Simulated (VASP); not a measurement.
MgSnN, 3 atoms in the cell. Symmetry: P-6m2, No. 187, hexagonal system. Conventional cell: a = 4.489 Å, b = 4.489 Å, c = 4.229 Å, α = 90.00°, β = 90.00°, γ = 120.00°. Mg (site symmetry -6m2) has 3 N at 2.59 Å and 6 Sn at 3.34 Å within 3.4 Å. Sn (site symmetry -6m2) has 2 N at 2.11 Å within 2.8 Å. N (site symmetry -6m2) has 2 Sn at 2.11 Å and 3 Mg at 2.59 Å within 2.8 Å. The cell was built from a structure type or drawn by symmetry, and may not be a known phase.

```yaml
Program: VASP 6.6.1
Task: relaxation of cell and atoms
Functional: PBE
Potentials_or_basis: VASP PAW PBE potentials, release 64 (Mg, Sn_d, N)
Cutoff: 600 eV
k_mesh: 6 × 6 × 4
Occupations: gaussian, width 0.1 eV
Spin: no spin polarisation
Dipole_correction: no
Further_INCAR_settings: ALGO = Normal; EDIFF = 1e-07; IBRION = 2; EDIFFG = -0.04; NSW = 90; ISIF = 3
```

Potentials or basis: VASP PAW PBE potentials, release 64 (Mg, Sn_d, N).

Launch:

```bash
$ cat potpaw_PBE.64/Mg/POTCAR potpaw_PBE.64/Sn_d/POTCAR potpaw_PBE.64/N/POTCAR > POTCAR
$ mpirun -np 1 vasp_std > vasp.out
```

Hardware: 1 thread of Intel Xeon 8259CL (shared host).

**Question.** Estimate the wall time of this run.

**Answer.** Run time: 5.8 min on 1 thread of Intel Xeon 8259CL, with other jobs on the host, peak memory 0.25 GiB. Counts: scf iterations 123, k points 21, ion steps 11.
